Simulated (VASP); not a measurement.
A run of VASP 6.6.1 is set up as follows.

Contents of INCAR:

```
PREC     = Accurate       # precision mode
ENCUT    = 500            # plane-wave cutoff, eV
EDIFF    = 1E-6           # SCF threshold, eV
ISMEAR   = 0              # smearing method
SIGMA    = 0.1            # smearing width, eV
LREAL    = F              # projectors in reciprocal space
LASPH    = T              # aspherical terms in the spheres
NELM     = 120            # most SCF steps
ALGO     = Normal         # electronic algorithm
ISIF     = 2              # what is computed and relaxed
LWAVE    = F              # write WAVECAR
LCHARG   = F              # write CHGCAR
GGA      = PE             # functional
NBANDS   = 37             # bands
GGA_COMPAT= F
```

File KPOINTS:

```
Automatic mesh
0
Gamma
  4 4 4
```

File POSCAR:

```
InGaSeS4
1.0
   -3.2473620019      3.2473620019      4.2517713546
    3.2473620019     -3.2473620019      4.2517713546
    3.2473620019      3.2473620019     -4.2517713546
In Ga Se S
1 1 1 4
Direct
    0.5000000000      0.5000000000      0.0000000000
    0.7500000000      0.2500000000      0.5000000000
    0.0000000000      0.0000000000      0.0000000000
    0.4052073768      0.3528095811      0.5055772094
    0.8472323718      0.8996301674      0.4944227906
    0.6471904189      0.1527676282      0.0523977956
    0.1003698326      0.5947926232      0.9476022044
```

Potentials or basis: VASP PAW PBE potentials, release 64 (In_d, Ga_d, Se, S).

Run with:

```console
$ cat potpaw_PBE.64/In_d/POTCAR potpaw_PBE.64/Ga_d/POTCAR potpaw_PBE.64/Se/POTCAR potpaw_PBE.64/S/POTCAR > POTCAR
$ mpirun -np 1 vasp_std > vasp.out
```

Task: What does it give for the pressure?

Result: 0.2 GPa.

Task: Predict the band gap on the k mesh.

Result: 0.49 eV (least direct gap 0.64 eV).

Task: Predict the largest force.

Result: 0.031 eV/Å.

Stress tensor (GPa, compression positive):
```
 0.50  0.00  0.00
 0.00  0.50  0.00
 0.00  0.00 -0.27
```

Caveat: spin-orbit coupling is left out, which moves the levels of the heavy elements. A k mesh can miss the band edges.

Cost: the PBE single point behind this (7 atoms in its input) took 2 min on one MPI rank of Intel Xeon (Emerald Rapids). The host was shared with other jobs.
